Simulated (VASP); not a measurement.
# VO2 (P4_2/mnm) in VASP: single point with PBE

Aim: the single point of VO2 with PBE.

All numbers are computed with VASP 6.6.1; they aren't measurements. Logs are shortened: lines on timing, memory, paths and dates and some standing lists are left out, and cuts for length are marked.

### 1 The cell of the first run

It takes space group P4_2/mnm (No. 136, tetragonal). The conventional cell has a = 4.624 Å, b = 4.624 Å, c = 3.040 Å, α = 90.00°, β = 90.00°, γ = 90.00°. V (site symmetry mmm) has 6 O at 1.99 Å within 2.6 Å. O (site symmetry m2m) has 3 V at 1.99 Å and 1 O at 2.56 Å within 2.6 Å.

### 2 Single point, PBE, collinear spin, antiferromagnetic start

File POSCAR:

```
VO2
1.0
    4.6243121200      0.0000000000      0.0000000000
    0.0000000000      4.6243121200      0.0000000000
    0.0000000000      0.0000000000      3.0397993300
V O
2 4
Direct
    0.0000000000      0.0000000000      0.0000000000
    0.5000000000      0.5000000000      0.5000000000
    0.3040000000      0.3040000000      0.0000000000
    0.6960000000      0.6960000000      0.0000000000
    0.8040000000      0.1960000000      0.5000000000
    0.1960000000      0.8040000000      0.5000000000
```

File INCAR.step1:

```
SYSTEM = VO2
ALGO = Normal
EDIFF = 1E-6
ENCUT = 520
GGA = PE
GGA_COMPAT = .False.
ISIF = 2
ISMEAR = -1
ISPIN = 2
LASPH = .True.
LCHARG = .True.
LMAXMIX = 4
LORBIT = 11
LREAL = .False.
LWAVE = .False.
MAGMOM = 1 -1 0 0 0 0
NBANDS = 38
NEDOS = 2001
NELM = 200
PREC = Accurate
SIGMA = 0.1
```

File KPOINTS.step1:

```
k-points
0
Gamma
  5 5 8
  0 0 0
```

File INCAR.step2:

```
SYSTEM = VO2
ALGO = Normal
EDIFF = 1E-6
ENCUT = 520
GGA = PE
GGA_COMPAT = .False.
ICHARG = 11
ISIF = 2
ISMEAR = -5
ISPIN = 2
LASPH = .True.
LCHARG = .False.
LMAXMIX = 4
LORBIT = 11
LREAL = .False.
LWAVE = .False.
MAGMOM = 1 -1 0 0 0 0
NBANDS = 38
NEDOS = 1001
NELM = 200
PREC = Accurate
SIGMA = 0.1
```

File KPOINTS.step2:

```
k-points
0
Gamma
  8 8 12
  0 0 0
```

Potentials or basis: VASP PAW PBE potentials, release 64 (V_sv, O).

Command:

```bash
> cat potpaw_PBE.64/V_sv/POTCAR potpaw_PBE.64/O/POTCAR > POTCAR
> cp INCAR.step1 INCAR
> cp KPOINTS.step1 KPOINTS
> mpirun -np 1 vasp_std > vasp.out
> cp INCAR.step2 INCAR
> cp KPOINTS.step2 KPOINTS
> mpirun -np 1 vasp_std > vasp.out
```

OUTCAR:

```text
SYSTEM = VO2
   EDIFF = 1E-6
   ENCUT = 520
   GGA = PE
   ICHARG = 11
   ISIF = 2
   ISMEAR = -5
   ISPIN = 2
   LASPH = .True.
   LORBIT = 11
   LREAL = .False.
   NELM = 200
   PREC = Accurate

 ion  position               nearest neighbor table
   1  0.000  0.000  0.000-   3 1.99   4 1.99   5 1.99   6 1.99   5 1.99   6 1.99
   2  0.500  0.500  0.500-   5 1.99   6 1.99   3 1.99   4 1.99   3 1.99   4 1.99
   3  0.304  0.304  0.000-   1 1.99   2 1.99   2 1.99
   4  0.696  0.696  0.000-   1 1.99   2 1.99   2 1.99
   5  0.804  0.196  0.500-   2 1.99   1 1.99   1 1.99
   6  0.196  0.804  0.500-   2 1.99   1 1.99   1 1.99

  LATTYP: Found a simple tetragonal cell.
 ALAT       =     4.6243121200
 C/A-ratio  =     0.6573516776

  Lattice vectors:

 A1 = (   4.6243121200,   0.0000000000,   0.0000000000)
 A2 = (   0.0000000000,   4.6243121200,   0.0000000000)
 A3 = (   0.0000000000,   0.0000000000,   3.0397993300)

Analysis of symmetry for initial positions (statically):
=====================================================================
 Subroutine PRICEL returns:
 Original cell was already a primitive cell.

 Routine SETGRP: Setting up the symmetry group for a
 simple tetragonal supercell.

 Subroutine GETGRP returns: Found 16 space group operations
 (whereof  8 operations were pure point group operations)
 out of a pool of 16 trial point group operations.

The static configuration has the point symmetry D_2h.
 The point group associated with its full space group is D_4h.

Analysis of symmetry for dynamics (positions and initial velocities):
=====================================================================
 Subroutine PRICEL returns:
 Original cell was already a primitive cell.

 Routine SETGRP: Setting up the symmetry group for a
 simple tetragonal supercell.

 Subroutine GETGRP returns: Found 16 space group operations
 (whereof  8 operations were pure point group operations)
 out of a pool of 16 trial point group operations.

The dynamic configuration has the point symmetry D_2h.
 The point group associated with its full space group is D_4h.

Analysis of structural, dynamic, and magnetic symmetry:
=====================================================================
 Subroutine PRICEL returns:
 Original cell was already a primitive cell.

 Routine SETGRP: Setting up the symmetry group for a
 simple tetragonal supercell.

 Subroutine GETGRP returns: Found 16 space group operations
 (whereof  8 operations were pure point group operations)
 out of a pool of 16 trial point group operations.

The overall configuration has the point symmetry D_2h.
 The point group associated with its full space group is D_4h.

 Subroutine INISYM returns: Found 16 space group operations
 (whereof  8 operations are pure point group operations),
 and found     1 'primitive' translations

----------------------------------------------------------------------------------------

                                     Primitive cell

  volume of cell :      65.0039

  direct lattice vectors                    reciprocal lattice vectors
     4.624312120  0.000000000  0.000000000     0.216248379  0.000000000  0.000000000
     0.000000000  4.624312120  0.000000000     0.000000000  0.216248379  0.000000000
     0.000000000  0.000000000  3.039799330     0.000000000  0.000000000  0.328969084

  length of vectors
     4.624312120  4.624312120  3.039799330     0.216248379  0.216248379  0.328969084

  position of ions in fractional coordinates (direct lattice)
     0.000000000  0.000000000  0.000000000
     0.500000000  0.500000000  0.500000000
     0.304000000  0.304000000  0.000000000
     0.696000000  0.696000000  0.000000000
     0.804000000  0.196000000  0.500000000
     0.196000000  0.804000000  0.500000000

  ion indices of the primitive-cell ions
   primitive index   ion index
                 1           1
                 2           2
                 3           3
                 4           4
                 5           5
                 6           6

----------------------------------------------------------------------------------------

 KPOINTS: k-points

Automatic generation of k-mesh.
 Grid dimensions read from file:
 generate k-points for:    8    8   12

 Generating k-lattice:

  Cartesian coordinates                     Fractional coordinates (reciprocal lattice)
     0.027031047  0.000000000  0.000000000     0.125000000  0.000000000  0.000000000
     0.000000000  0.027031047  0.000000000     0.000000000  0.125000000  0.000000000
     0.000000000  0.000000000  0.027414090     0.000000000  0.000000000  0.083333333

  Length of vectors
     0.027031047  0.027031047  0.027414090

  Shift w.r.t. Gamma in fractional coordinates (k-lattice)
     0.000000000  0.000000000  0.000000000

 TETIRR: Found   1152 inequivalent tetrahedra from     4608

 Subroutine IBZKPT returns following result:
 ===========================================

 Found    105 irreducible k-points:

 Following reciprocal coordinates:
            Coordinates               Weight
  0.000000  0.000000  0.000000      1.000000
  0.125000  0.000000  0.000000      4.000000
  0.250000  0.000000  0.000000      4.000000
  0.375000  0.000000  0.000000      4.000000
  0.500000  0.000000  0.000000      2.000000
  0.125000  0.125000  0.000000      4.000000
[... 16 lines left out ...]
  0.375000  0.125000  0.083333     16.000000
  0.500000  0.125000  0.083333      8.000000
 [... further k-points ...]
   k-points           NKPTS =    105   k-points in BZ     NKDIM =    105   number of bands    NBANDS=     38
   number of dos      NEDOS =   1001   number of ions     NIONS =      6
   total plane-waves  NPLWV =  31104
   dimension x,y,z NGX =    36 NGY =   36 NGZ =   24
   dimension x,y,z NGXF=    72 NGYF=   72 NGZF=   48
   ions per type =               2   4
   NGX,Y,Z   is equivalent  to a cutoff of  12.94, 12.94, 13.13 a.u.
   NGXF,Y,Z  is equivalent  to a cutoff of  25.88, 25.88, 26.25 a.u.
 SYSTEM =  VO2
   PREC   = accura    normal or accurate (medium, high low for compatibility)
   ISTART =      0    job   : 0-new  1-cont  2-samecut
   ICHARG =     11    charge: 1-file 2-atom 10-const
   ISPIN  =      2    spin polarized calculation?
   LNONCOLLINEAR =      F non collinear calculations
   LSORBIT =      F    spin-orbit coupling
   LASPH  =      T    aspherical Exc in radial PAW
   ENCUT  =  520.0 eV  38.22 Ry    6.18 a.u.   8.60  8.60  5.65*2*pi/ulx,y,z
   NELM   =    200;   NELMIN=  2; NELMDL=  0     # of ELM steps
   EDIFF  = 0.1E-05   stopping-criterion for ELM
   LREAL  =      F    real-space projection
[... 7 lines left out ...]
   TEBEG  =    0.0;   TEEND  =   0.0 temperature during run
   PSTRESS=    0.0 pullay stress
   NELECT =      50.0000    total number of electrons
   NUPDOWN=      -1.0000    fix difference up-down
   EMIN   =  10.00;   EMAX   =-10.00  energy-range for DOS
   EFERMI =   0.00;   METHOD = LEGACY
   ISMEAR =    -5;   SIGMA  =   0.10  broadening in eV -4-tet -1-fermi 0-gaus
   EFERMI_NEDOS =   21; number of points for ismear=-14 and -15
   IALGO  =     38    algorithm
   IMIX   =      4    mixing-type and parameters
     AMIX     =   0.40;   BMIX     =  1.00
     AMIX_MAG =   1.60;   BMIX_MAG =  1.00
  volume/ion in A,a.u.               =      10.83        73.11
  Fermi-wavevector in a.u.,A,eV,Ry     =   1.499979  2.834549 30.612240  2.249936
  Thomas-Fermi vector in A             =   2.611539
   LORBIT       =     11    0 simple, 1 ext, 2 COOP (PROOUT), +10 PAW based schemes
   GGA     = PE    functional components
   LHFCALC =     F    Hartree Fock is set to
   AEXX    =    0.0000 exact exchange contribution
   IVDW    =     0    specifies the selected vdW correction
   LEPSILON=     F    determine dielectric tensor
   LRPA    =     F    only Hartree local field effects (RPA)
 spin polarized calculation
 Fermi weights with tetrahedron method with Bloechl corrections
  energy-cutoff  :      520.00
  volume of cell :       65.00
 maximum number of plane-waves:      1768
 NGX is ok and might be reduce to    36

 number of electron      50.0000014 magnetization       0.0000000

 Free energy of the ion-electron system (eV)
  ---------------------------------------------------
  ext. energy  EPLUGINS =         0.00000000
  ---------------------------------------------------
  free energy    TOTEN  =       -51.31957671 eV

  energy without entropy =      -51.31957671  energy(sigma->0) =      -51.31957671

 E-fermi :   5.1654     XC(G=0): -11.2566

 val. band max:        5.1915367944   @ k =   0.3750   0.0000   0.1667
 cond. band min:       5.1349275008   @ k =   0.1250   0.0000   0.2500
 fundamental gap:     -0.0566092936
 Fermi energy:         5.1653924753

 spin component 1

 k-point     1 :       0.0000    0.0000    0.0000
  band No.  band energies     occupation
      1     -60.8495      1.00000
      2     -60.0203      1.00000
      3     -34.6330      1.00000
      4     -34.5973      1.00000
      5     -34.5927      1.00000
      6     -33.9658      1.00000
[... 29 lines left out ...]
     36      15.0336      0.00000
     37      15.1962      0.00000

 k-point     2 :       0.1250    0.0000    0.0000
  band No.  band energies     occupation
      1     -60.8495      1.00000
      2     -60.0203      1.00000
      3     -34.6330      1.00000
      4     -34.5971      1.00000
      5     -34.5926      1.00000
      6     -33.9661      1.00000
[... 29 lines left out ...]
     36      15.0345      0.00000
     37      15.2578      0.00000
[... 838 lines left out ...]
     36      14.6853      0.00000
     37      16.2794      0.00000

 k-point    24 :       0.5000    0.1250    0.0833
  band No.  band energies     occupation
      1     -60.8485      1.00000
      2     -60.0193      1.00000
      3     -34.6450      1.00000
      4     -34.5944      1.00000
      5     -34.5915      1.00000
      6     -33.9666      1.00000
[... 29 lines left out ...]
     36      14.0186      0.00000
     37      16.8958      0.00000

 [... further k-points ...]

 spin component 2

 k-point     1 :       0.0000    0.0000    0.0000
  band No.  band energies     occupation
      1     -60.8495      1.00000
      2     -60.0203      1.00000
      3     -34.6330      1.00000
      4     -34.5973      1.00000
      5     -34.5927      1.00000
      6     -33.9658      1.00000
[... 29 lines left out ...]
     36      15.0336      0.00000
     37      15.1962      0.00000

 k-point     2 :       0.1250    0.0000    0.0000
  band No.  band energies     occupation
      1     -60.8495      1.00000
      2     -60.0203      1.00000
      3     -34.6330      1.00000
      4     -34.5971      1.00000
      5     -34.5926      1.00000
      6     -33.9661      1.00000
[... 29 lines left out ...]
     36      15.0345      0.00000
     37      15.2578      0.00000
[... 838 lines left out ...]
     36      14.6951      0.00000
     37      16.2348      0.00000

 k-point    24 :       0.5000    0.1250    0.0833
  band No.  band energies     occupation
      1     -60.8485      1.00000
      2     -60.0193      1.00000
      3     -34.6450      1.00000
      4     -34.5944      1.00000
      5     -34.5915      1.00000
      6     -33.9666      1.00000
[... 29 lines left out ...]
     36      14.0186      0.00000
     37      16.8958      0.00000

 [... further k-points ...]

 [bands above 37 left out]

------------------------ aborting loop because EDIFF is reached ----------------------------------------

  FORCE on cell =-STRESS in cart. coord.  units (eV):
  Direction    XX          YY          ZZ          XY          YZ          ZX
  --------------------------------------------------------------------------------------
  -------------------------------------------------------------------------------------
  Total       -6.1036236     -6.1036236    -10.4038007      0.0000000      0.0000000      0.0000000
  in kB     -150.4385486   -150.4385486   -256.4268008      0.0000000      0.0000000      0.0000000
  external PRESSURE =    -185.7679660 kB  Pullay stress =       0.0000000 kB

 VOLUME and BASIS-vectors are now :
 -----------------------------------------------------------------------------
  energy-cutoff  :      520.00
  volume of cell :       65.00
      direct lattice vectors                 reciprocal lattice vectors
     4.624312120  0.000000000  0.000000000     0.216248379  0.000000000  0.000000000
     0.000000000  4.624312120  0.000000000     0.000000000  0.216248379  0.000000000
     0.000000000  0.000000000  3.039799330     0.000000000  0.000000000  0.328969084

 POSITION                                       TOTAL-FORCE (eV/Angst)
 -----------------------------------------------------------------------------------
      0.00000      0.00000      0.00000         0.000000      0.000000      0.000000
      2.31216      2.31216      1.51990         0.000000      0.000000      0.000000
      1.40579      1.40579      0.00000        -0.018568     -0.018568     -0.000000
      3.21852      3.21852      0.00000         0.018568      0.018568      0.000000
      3.71795      0.90637      1.51990        -0.018568      0.018568      0.000000
      0.90637      3.71795      1.51990         0.018568     -0.018568     -0.000000
 -----------------------------------------------------------------------------------
    total drift:                                0.000000      0.000000      0.000000

  FREE ENERGIE OF THE ION-ELECTRON SYSTEM (eV)
  ---------------------------------------------------
  free  energy   TOTEN  =       -51.3195767110 eV

  energy  without entropy=      -51.3195767110  energy(sigma->0) =      -51.31957671

 total charge

# of ion       s       p       d       tot
------------------------------------------
    1        2.252   6.270   2.782  11.304
    2        2.252   6.270   2.782  11.304
    3        1.569   3.427   0.000   4.996
    4        1.569   3.427   0.000   4.996
    5        1.569   3.427   0.000   4.996
    6        1.569   3.427   0.000   4.996
--------------------------------------------------
tot         10.779  26.248   5.564  42.591

 magnetization (x)

# of ion       s       p       d       tot
------------------------------------------
    1        0.008   0.006   0.723   0.737
    2       -0.008  -0.006  -0.723  -0.737
    3        0.000   0.012   0.000   0.012
    4        0.000   0.012   0.000   0.012
    5       -0.000  -0.012   0.000  -0.012
    6       -0.000  -0.012   0.000  -0.012
--------------------------------------------------
tot          0.000   0.000   0.000   0.000
```

Run time: 8.8 min. Hardware: 1 thread of Intel Xeon 8259CL, shared host; peak memory 0.44 GiB.

Results:

* Net moment: 0.00 μB per cell
* Site moments: V +0.74, -0.74; O +0.01, -0.01 (each value once) μB
* Valence electrons inside the program's atomic spheres: V 11.30; O 5.00

Caveat: semilocal functionals often make such compounds metallic where correlation or magnetic order opens a gap, which also shifts bond lengths.
